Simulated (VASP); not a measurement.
# Ti (I4/mmm) in VASP: a series of runs

Runs on Ti. Level: r2SCAN. Tasks: single point.

All numbers are computed with VASP 6.6.1; they aren't measurements. Logs are shortened: lines on timing, memory, paths and dates and some standing lists are left out, and cuts for length are marked.

### Step 1. The cell of the first run

It takes space group I4/mmm (No. 139, tetragonal). The conventional cell has a = 3.364 Å, b = 3.364 Å, c = 3.118 Å, α = 90.00°, β = 90.00°, γ = 90.00°. Within 3.7 Å of Ti (site symmetry 4/mmm) lie 14 Ti at 2.84 to 3.36 Å.

### Step 2. Single point, r2SCAN (strain +0.025 along x and y, -0.050 along z)

File POSCAR:

```
Ti
1.0
   -1.6820250000      1.6820250000      1.5589500000
    1.6820250000     -1.6820250000      1.5589500000
    1.6820250000      1.6820250000     -1.5589500000
Ti
1
Direct
    0.0000000000      0.0000000000      0.0000000000
```

File INCAR.step1:

```
PREC = Accurate ; ENCUT = 520
ISMEAR = 0 ; SIGMA = 0.15
LREAL = F ; LASPH = T
NELM = 60 ; NBANDS = 12
GGA = PE ; ALGO = Normal
EDIFF = 1E-4 ; LWAVE = T
LCHARG = F
```

File INCAR.step2:

```
PREC = Accurate ; ENCUT = 520
EDIFF = 1E-7 ; ISMEAR = 0
SIGMA = 0.15 ; LREAL = F
LASPH = T ; NELM = 60
ALGO = Normal ; ISIF = 2
LWAVE = F ; LCHARG = T
METAGGA = R2SCAN ; LMIXTAU = T
LELF = T ; LVHAR = T
NBANDS = 12 ; ISTART = 1
```

File KPOINTS:

```
regular mesh
0
Gamma
  20 20 20
```

Potentials or basis: VASP PAW PBE potentials, release 64 (Ti_sv).

Started as:

```
$ cat potpaw_PBE.64/Ti_sv/POTCAR > POTCAR
$ cp INCAR.step1 INCAR
$ mpirun -np 1 vasp_std > vasp.out
$ cp INCAR.step2 INCAR
$ mpirun -np 1 vasp_std > vasp.out
```

OUTCAR:

```text
PREC = Accurate
   ENCUT = 520
   EDIFF = 1E-7
   ISMEAR = 0
   LREAL = F
   LASPH = T
   NELM = 60
   ISIF = 2
   METAGGA = R2SCAN
   ISTART = 1

 ion  position               nearest neighbor table
   1  0.000  0.000  0.000-

  LATTYP: Found a body centered tetragonal cell.
 ALAT       =     3.3640500000
 C/A-ratio  =     0.9268292683

  Lattice vectors:

 A1 = (  -1.6820250000,   1.6820250000,   1.5589500000)
 A2 = (   1.6820250000,  -1.6820250000,   1.5589500000)
 A3 = (   1.6820250000,   1.6820250000,  -1.5589500000)

Analysis of symmetry for initial positions (statically):
=====================================================================
 Subroutine PRICEL returns:
 Original cell was already a primitive cell.

 Routine SETGRP: Setting up the symmetry group for a
 body centered tetragonal supercell.

 Subroutine GETGRP returns: Found 16 space group operations
 (whereof 16 operations were pure point group operations)
 out of a pool of 16 trial point group operations.

The static configuration has the point symmetry D_4h.

Analysis of symmetry for dynamics (positions and initial velocities):
=====================================================================
 Subroutine PRICEL returns:
 Original cell was already a primitive cell.

 Routine SETGRP: Setting up the symmetry group for a
 body centered tetragonal supercell.

 Subroutine GETGRP returns: Found 16 space group operations
 (whereof 16 operations were pure point group operations)
 out of a pool of 16 trial point group operations.

The dynamic configuration has the point symmetry D_4h.

 Subroutine INISYM returns: Found 16 space group operations
 (whereof 16 operations are pure point group operations),
 and found     1 'primitive' translations

----------------------------------------------------------------------------------------

                                     Primitive cell

  volume of cell :      17.6424

  direct lattice vectors                    reciprocal lattice vectors
    -1.682025000  1.682025000  1.558950000     0.000000000  0.297260742  0.320728696
     1.682025000 -1.682025000  1.558950000     0.297260742  0.000000000  0.320728696
     1.682025000  1.682025000 -1.558950000     0.297260742  0.297260742  0.000000000

  length of vectors
     2.844071255  2.844071255  2.844071255     0.437299491  0.437299491  0.420390173

  position of ions in fractional coordinates (direct lattice)
     0.000000000  0.000000000  0.000000000

  ion indices of the primitive-cell ions
   primitive index   ion index
                 1           1

----------------------------------------------------------------------------------------

 KPOINTS: regular mesh

Automatic generation of k-mesh.
 Grid dimensions read from file:
 generate k-points for:   20   20   20

 Generating k-lattice:

  Cartesian coordinates                     Fractional coordinates (reciprocal lattice)
     0.000000000  0.014863037  0.016036435     0.050000000 -0.000000000  0.000000000
     0.014863037  0.000000000  0.016036435    -0.000000000  0.050000000  0.000000000
     0.014863037  0.014863037  0.000000000     0.000000000  0.000000000  0.050000000

  Length of vectors
     0.021864975  0.021864975  0.021019509

  Shift w.r.t. Gamma in fractional coordinates (k-lattice)
     0.000000000  0.000000000  0.000000000

 Subroutine IBZKPT returns following result:
 ===========================================

 Found    641 irreducible k-points:

 Following reciprocal coordinates:
            Coordinates               Weight
  0.000000  0.000000  0.000000      1.000000
  0.050000 -0.000000  0.000000      8.000000
  0.100000  0.000000 -0.000000      8.000000
  0.150000  0.000000 -0.000000      8.000000
  0.200000  0.000000 -0.000000      8.000000
  0.250000  0.000000 -0.000000      8.000000
[... 16 lines left out ...]
 -0.400000  0.050000  0.000000     16.000000
 -0.350000  0.050000  0.000000     16.000000
 [... further k-points ...]
   k-points           NKPTS =    641   k-points in BZ     NKDIM =    641   number of bands    NBANDS=     12
   number of dos      NEDOS =    301   number of ions     NIONS =      1
   total plane-waves  NPLWV =  13824
   dimension x,y,z NGX =    24 NGY =   24 NGZ =   24
   dimension x,y,z NGXF=    48 NGYF=   48 NGZF=   48
   ions per type =               1
   NGX,Y,Z   is equivalent  to a cutoff of  14.03, 14.03, 14.03 a.u.
   NGXF,Y,Z  is equivalent  to a cutoff of  28.06, 28.06, 28.06 a.u.
 SYSTEM =  unknown system
   PREC   = accura    normal or accurate (medium, high low for compatibility)
   ISTART =      1    job   : 0-new  1-cont  2-samecut
   ICHARG =      0    charge: 1-file 2-atom 10-const
   ISPIN  =      1    spin polarized calculation?
   LNONCOLLINEAR =      F non collinear calculations
   LSORBIT =      F    spin-orbit coupling
   LASPH  =      T    aspherical Exc in radial PAW
   ENCUT  =  520.0 eV  38.22 Ry    6.18 a.u.   5.29  5.29  5.29*2*pi/ulx,y,z
   NELM   =     60;   NELMIN=  2; NELMDL=  0     # of ELM steps
   EDIFF  = 0.1E-06   stopping-criterion for ELM
   LREAL  =      F    real-space projection
   EDIFFG = 0.1E-05   stopping-criterion for IOM
   NSW    =      0    number of steps for IOM
   IBRION =     -1    ionic relax: 0-MD 1-quasi-New 2-CG
   NFREE  =      0    steps in history (QN), initial steepest desc. (CG)
   ISIF   =      2    stress and relaxation
   ISYM   =      2    0-nonsym 1-usesym 2-fastsym
   POTIM  = 0.5000    time-step for ionic-motion
   TEBEG  =    0.0;   TEEND  =   0.0 temperature during run
   PSTRESS=    0.0 pullay stress
   NELECT =      12.0000    total number of electrons
   NUPDOWN=      -1.0000    fix difference up-down
   EMIN   =  10.00;   EMAX   =-10.00  energy-range for DOS
   EFERMI =   0.00;   METHOD = LEGACY
   ISMEAR =     0;   SIGMA  =   0.15  broadening in eV -4-tet -1-fermi 0-gaus
   EFERMI_NEDOS =   21; number of points for ismear=-14 and -15
   IALGO  =     38    algorithm
   IMIX   =      4    mixing-type and parameters
     AMIX     =   0.40;   BMIX     =  1.00
     AMIX_MAG =   1.60;   BMIX_MAG =  1.00
  volume/ion in A,a.u.               =      17.64       119.06
  Fermi-wavevector in a.u.,A,eV,Ry     =   1.439736  2.720707 28.202700  2.072840
  Thomas-Fermi vector in A             =   2.558558
   LORBIT       =      0    0 simple, 1 ext, 2 COOP (PROOUT), +10 PAW based schemes
   METAGGA = R2SCAN    functional components
   LHFCALC =     F    Hartree Fock is set to
   AEXX    =    0.0000 exact exchange contribution
   IVDW    =     0    specifies the selected vdW correction
   LEPSILON=     F    determine dielectric tensor
   LRPA    =     F    only Hartree local field effects (RPA)
 non-spin polarized calculation
 Gauss-broadening in eV      SIGMA  =   0.15
  energy-cutoff  :      520.00
  volume of cell :       17.64
 maximum number of plane-waves:       489
 NGX is ok and might be reduce to    24

 number of electron      11.9999998 magnetization

 Free energy of the ion-electron system (eV)
  ---------------------------------------------------
  ext. energy  EPLUGINS =         0.00000000
  ---------------------------------------------------
  free energy    TOTEN  =       -12.83221064 eV

  energy without entropy =      -12.80788816  energy(sigma->0) =      -12.82004940

 E-fermi :   7.9693     XC(G=0): -12.3204

 val. band max:        7.9684542824   @ k =  -0.4500   0.2500   0.1000
 cond. band min:       7.9700003814   @ k =  -0.2000   0.5000   0.0500
 fundamental gap:      0.0015460990
 Fermi energy:         7.9693077469

 k-point     1 :       0.0000    0.0000    0.0000
  band No.  band energies     occupation
      1     -50.9960      2.00000
      2     -25.8165      2.00000
      3     -25.8150      2.00000
      4     -25.8150      2.00000
      5       1.6500      2.00000
      6       8.6896      0.00000
      7       9.3157      0.00000
      8       9.3157      0.00000
      9      10.4217      0.00000
     10      11.1423      0.00000
     11      25.4629      0.00000
     12      25.4629      0.00000

 k-point     2 :       0.0500   -0.0000    0.0000
  band No.  band energies     occupation
      1     -50.9927      2.00000
      2     -25.8327      2.00000
      3     -25.8203      2.00000
      4     -25.8163      2.00000
      5       1.7405      2.00000
      6       8.7023      0.00000
      7       9.2970      0.00000
      8       9.3199      0.00000
      9      10.4235      0.00000
     10      11.1022      0.00000
     11      25.4300      0.00000
     12      25.5472      0.00000

 k-point     3 :       0.1000    0.0000   -0.0000
  band No.  band energies     occupation
      1     -50.9833      2.00000
      2     -25.8816      2.00000
      3     -25.8357      2.00000
      4     -25.8182      2.00000
      5       2.0071      2.00000
      6       8.6885      0.00000
      7       9.2243      0.00000
      8       9.3883      0.00000
      9      10.4375      0.00000
     10      11.0071      0.00000
     11      25.2531      0.00000
     12      25.7850      0.00000
[... 286 lines left out ...]
 k-point    23 :      -0.4000    0.0500    0.0000
  band No.  band energies     occupation
      1     -50.8821      2.00000
      2     -26.3783      2.00000
      3     -26.0011      2.00000
      4     -25.8428      2.00000
      5       5.1096      2.00000
      6       7.6311      1.99857
      7       8.3749      0.00013
      8      10.8791      0.00000
      9      11.1578      0.00000
     10      11.7959      0.00000
     11      18.9809      0.00000
     12      22.1563      0.00000

 k-point    24 :      -0.3500    0.0500    0.0000
  band No.  band energies     occupation
      1     -50.8991      2.00000
      2     -26.2983      2.00000
      3     -25.9735      2.00000
      4     -25.8388      2.00000
      5       4.6335      2.00000
      6       7.8067      1.87481
      7       8.2844      0.00297
      8      10.8259      0.00000
      9      10.9919      0.00000
     10      11.3166      0.00000
     11      20.3113      0.00000
     12      22.7690      0.00000

 [... further k-points ...]

------------------------ aborting loop because EDIFF is reached ----------------------------------------

  FORCE on cell =-STRESS in cart. coord.  units (eV):
  Direction    XX          YY          ZZ          XY          YZ          ZX
  --------------------------------------------------------------------------------------
  -------------------------------------------------------------------------------------
  Total       -0.1508044     -0.1508044     -0.4067479      0.0000000      0.0000000      0.0000000
  in kB      -13.6951745    -13.6951745    -36.9384638      0.0000000      0.0000000      0.0000000
  external PRESSURE =     -21.4429376 kB  Pullay stress =       0.0000000 kB

 VOLUME and BASIS-vectors are now :
 -----------------------------------------------------------------------------
  energy-cutoff  :      520.00
  volume of cell :       17.64
      direct lattice vectors                 reciprocal lattice vectors
    -1.682025000  1.682025000  1.558950000     0.000000000  0.297260742  0.320728696
     1.682025000 -1.682025000  1.558950000     0.297260742  0.000000000  0.320728696
     1.682025000  1.682025000 -1.558950000     0.297260742  0.297260742  0.000000000

 POSITION                                       TOTAL-FORCE (eV/Angst)
 -----------------------------------------------------------------------------------
      0.00000      0.00000      0.00000        -0.000000      0.000000     -0.000000
 -----------------------------------------------------------------------------------
    total drift:                               -0.000000      0.000000     -0.000000

  FREE ENERGIE OF THE ION-ELECTRON SYSTEM (eV)
  ---------------------------------------------------
  free  energy   TOTEN  =       -12.8322106373 eV

  energy  without entropy=      -12.8078881572  energy(sigma->0) =      -12.82004940
```

It took 20 min on 1 thread of AMD EPYC 7R43 (Zen 3), shared host; peak memory 0.21 GiB.

What came out:

```
Free energy            : -12.8322 eV
Pressure               : -2.1 GPa
Band gap on the k mesh : zero (bands 6 and 7 overlap by 1.70 eV)
```

Levels at points of the mesh, in eV from the Fermi level:
| k point | band 4 | band 5 | band 6 | band 7 | band 8 | band 9 |
| --- | --- | --- | --- | --- | --- | --- |
| (0.00, 0.00, 0.00) | -33.78 | -6.32 | 0.72 | 1.35 | 1.35 | 2.45 |
| (0.50, 0.00, 0.00) | -33.81 | -2.54 | -0.55 | 1.11 | 2.88 | 3.47 |
| (0.50, 0.50, 0.00) | -33.77 | -2.58 | 0.17 | 0.55 | 2.39 | 3.05 |
| (0.50, 0.50, 0.50) | -34.17 | -2.30 | -2.14 | 4.00 | 4.00 | 4.09 |

Caveat: the cell differs from its parent crystal (strain +0.025 along x and y, -0.050 along z); the PAW data sets were made with another functional, which shifts forces and pressure a little.

### Step 3. Single point, r2SCAN (strain +0.050 along x and y, -0.050 along z)

File POSCAR:

```
Ti
1.0
   -1.7230500000      1.7230500000      1.5589500000
    1.7230500000     -1.7230500000      1.5589500000
    1.7230500000      1.7230500000     -1.5589500000
Ti
1
Direct
    0.0000000000      0.0000000000      0.0000000000
```

File INCAR.step1:

```
SYSTEM = Ti
  ALGO = Normal
  EDIFF = 1E-4
  ENCUT = 520
  GGA = PE
  ISMEAR = 0
  LASPH = .TRUE.
  LCHARG = .FALSE.
  LREAL = .FALSE.
  LWAVE = .TRUE.
  NBANDS = 12
  NELM = 60
  PREC = Accurate
  SIGMA = 0.15
```

File INCAR.step2:

```
SYSTEM = Ti
  ALGO = Normal
  EDIFF = 1E-6
  ENCUT = 520
  ISIF = 2
  ISMEAR = 0
  ISTART = 1
  LASPH = .TRUE.
  LCHARG = .FALSE.
  LMIXTAU = .TRUE.
  LREAL = .FALSE.
  LWAVE = .FALSE.
  METAGGA = R2SCAN
  NBANDS = 12
  NELM = 60
  PREC = Accurate
  SIGMA = 0.15
```

File KPOINTS:

```
k-points
0
G
  20 20 20
  0 0 0
```

Potentials or basis: VASP PAW PBE potentials, release 64 (Ti_sv).

Started as:

```
$ cat potpaw_PBE.64/Ti_sv/POTCAR > POTCAR
$ cp INCAR.step1 INCAR
$ mpirun -np 1 vasp_std > vasp.out
$ cp INCAR.step2 INCAR
$ mpirun -np 1 vasp_std > vasp.out
```

OUTCAR:

```text
SYSTEM = Ti
   EDIFF = 1E-6
   ENCUT = 520
   ISIF = 2
   ISMEAR = 0
   ISTART = 1
   LASPH = .TRUE.
   LREAL = .FALSE.
   METAGGA = R2SCAN
   NELM = 60
   PREC = Accurate

 ion  position               nearest neighbor table
   1  0.000  0.000  0.000-

  LATTYP: Found a body centered tetragonal cell.
 ALAT       =     3.4461000000
 C/A-ratio  =     0.9047619048

  Lattice vectors:

 A1 = (  -1.7230500000,   1.7230500000,   1.5589500000)
[... 539 lines left out ...]
     10      10.6325      0.00000
     11      19.3963      0.00000
     12      21.8064      0.00000

 [... further k-points ...]

------------------------ aborting loop because EDIFF is reached ----------------------------------------

  FORCE on cell =-STRESS in cart. coord.  units (eV):
  Direction    XX          YY          ZZ          XY          YZ          ZX
  --------------------------------------------------------------------------------------
  -------------------------------------------------------------------------------------
  Total       -0.7421270     -0.7421270     -0.8902337      0.0000000     -0.0000000      0.0000000
  in kB      -64.2245218    -64.2245218    -77.0418427      0.0000000     -0.0000000      0.0000000
  external PRESSURE =     -68.4969621 kB  Pullay stress =       0.0000000 kB

 VOLUME and BASIS-vectors are now :
 -----------------------------------------------------------------------------
  energy-cutoff  :      520.00
  volume of cell :       18.51
      direct lattice vectors                 reciprocal lattice vectors
    -1.723050000  1.723050000  1.558950000     0.000000000  0.290183106  0.320728696
     1.723050000 -1.723050000  1.558950000     0.290183106  0.000000000  0.320728696
     1.723050000  1.723050000 -1.558950000     0.290183106  0.290183106  0.000000000

 POSITION                                       TOTAL-FORCE (eV/Angst)
 -----------------------------------------------------------------------------------
      0.00000      0.00000      0.00000         0.000000     -0.000000     -0.000000
 -----------------------------------------------------------------------------------
    total drift:                               -0.000000      0.000000      0.000000

  FREE ENERGIE OF THE ION-ELECTRON SYSTEM (eV)
  ---------------------------------------------------
  free  energy   TOTEN  =       -12.8114056928 eV

  energy  without entropy=      -12.7866261724  energy(sigma->0) =      -12.79901593
```

OSZICAR.step1:

```text
N       E                     dE             d eps       ncg     rms          rms(c)
DAV:   1     0.866723460165E+02    0.86672E+02   -0.65267E+03 15404   0.119E+03
DAV:   2    -0.440360122229E+01   -0.91076E+02   -0.88771E+02 15692   0.294E+02
DAV:   3    -0.876499346523E+01   -0.43614E+01   -0.43060E+01 21832   0.653E+01
DAV:   4    -0.885356046013E+01   -0.88567E-01   -0.88472E-01 17148   0.834E+00
DAV:   5    -0.885562536811E+01   -0.20649E-02   -0.20649E-02 18456   0.115E+00    0.786E+00
DAV:   6    -0.771946171585E+01    0.11362E+01   -0.25178E+00 16648   0.229E+01    0.193E+00
DAV:   7    -0.771288330853E+01    0.65784E-02   -0.72861E-02 18132   0.280E+00    0.120E+00
DAV:   8    -0.771949378937E+01   -0.66105E-02   -0.31612E-02 16112   0.219E+00    0.117E-01
DAV:   9    -0.771995088954E+01   -0.45710E-03   -0.25750E-03 19236   0.533E-01    0.723E-02
DAV:  10    -0.771996963911E+01   -0.18750E-04   -0.22780E-04 16176   0.177E-01
   1 F= -.77199696E+01 E0= -.77064542E+01  d E =-.270309E-01
```

Wall time 15 min (1 thread of AMD EPYC 7R43 (Zen 3), shared host); peak memory 0.22 GiB.

What came out:

```
Free energy            : -12.8114 eV
Pressure               : -6.8 GPa
Band gap on the k mesh : zero (bands 6 and 7 overlap by 1.60 eV)
```

Levels at points of the mesh, in eV from the Fermi level:
| k point | band 4 | band 5 | band 6 | band 7 | band 8 | band 9 |
| --- | --- | --- | --- | --- | --- | --- |
| (0.00, 0.00, 0.00) | -33.94 | -6.22 | 0.58 | 1.37 | 1.37 | 2.19 |
| (0.50, 0.00, 0.00) | -33.97 | -2.41 | -0.56 | 1.04 | 2.70 | 3.38 |
| (0.50, 0.50, 0.00) | -33.92 | -2.49 | 0.33 | 0.34 | 2.11 | 2.84 |
| (0.50, 0.50, 0.50) | -34.25 | -2.15 | -1.96 | 3.77 | 3.77 | 3.87 |

Caveat: the cell differs from its parent crystal (strain +0.050 along x and y, -0.050 along z); the cell stands under tension; the PAW data sets were made with another functional, which shifts forces and pressure a little.

### Step 4. Single point, r2SCAN (strain -0.050 along x and y, +0.050 along z)

File POSCAR:

```
Ti
1.0
   -1.5589500000      1.5589500000      1.7230500000
    1.5589500000     -1.5589500000      1.7230500000
    1.5589500000      1.5589500000     -1.7230500000
Ti
1
Direct
    0.0000000000      0.0000000000      0.0000000000
```

File INCAR.step1:

```
SYSTEM = Ti
  PREC = Accurate
  ENCUT = 520
  ISMEAR = 0
  SIGMA = 0.15
  LREAL = .False.
  LASPH = .True.
  NELM = 80
  NBANDS = 12
  GGA = PE
  ALGO = Normal
  EDIFF = 1E-4
  LWAVE = .True.
  LCHARG = .False.
```

File INCAR.step2:

```
SYSTEM = Ti
  PREC = Accurate
  ENCUT = 520
  EDIFF = 1E-6
  ISMEAR = 0
  SIGMA = 0.15
  LREAL = .False.
  LASPH = .True.
  NELM = 80
  ALGO = Normal
  ISIF = 2
  LWAVE = .False.
  LCHARG = .True.
  METAGGA = R2SCAN
  LMIXTAU = .True.
  LELF = .True.
  LVHAR = .True.
  NBANDS = 12
  ISTART = 1
```

File KPOINTS:

```
Automatic mesh
0
Gamma
  20 20 20
  0 0 0
```

Started as:

```
$ cat potpaw_PBE.64/Ti_sv/POTCAR > POTCAR
$ cp INCAR.step1 INCAR
$ mpirun -np 1 vasp_std > vasp.out
$ cp INCAR.step2 INCAR
$ mpirun -np 1 vasp_std > vasp.out
```

It took 4.9 min on 1 thread of AMD EPYC 9R45 (Zen 5), shared host; peak memory 0.21 GiB.

Results (log left out):

| Item | Value |
| --- | --- |
| Free energy | -12.8307 eV |
| Pressure | 3.9 GPa |
| Band gap on the k mesh | zero (bands 6 and 7 overlap by 1.77 eV) |

Stress tensor (GPa, compression positive):
```
2.85 0.00 0.00
0.00 2.85 0.00
0.00 0.00 5.86
```

Levels at points of the mesh, in eV from the Fermi level:
```tsv
k point	band 2	band 3	band 4	band 5	band 6	band 7	band 8	band 9	band 10	band 11
(0.00, 0.00, 0.00)	-33.64	-33.64	-33.63	-6.45	0.94	0.94	1.70	2.48	3.35	17.19
(0.50, 0.00, 0.00)	-34.42	-33.85	-33.64	-2.71	-0.05	0.84	2.46	3.51	4.56	9.32
(0.50, 0.50, 0.00)	-34.40	-33.91	-33.70	-2.71	-1.00	1.57	3.57	3.62	4.69	10.10
(0.50, 0.50, 0.50)	-34.26	-34.10	-34.10	-2.56	-2.29	4.19	4.31	4.31	7.08	10.08
```

Caveat: the cell differs from its parent crystal (strain -0.050 along x and y, +0.050 along z); the cell stands under pressure; the PAW data sets were made with another functional, which shifts forces and pressure a little.

[end of part 1 of 2]
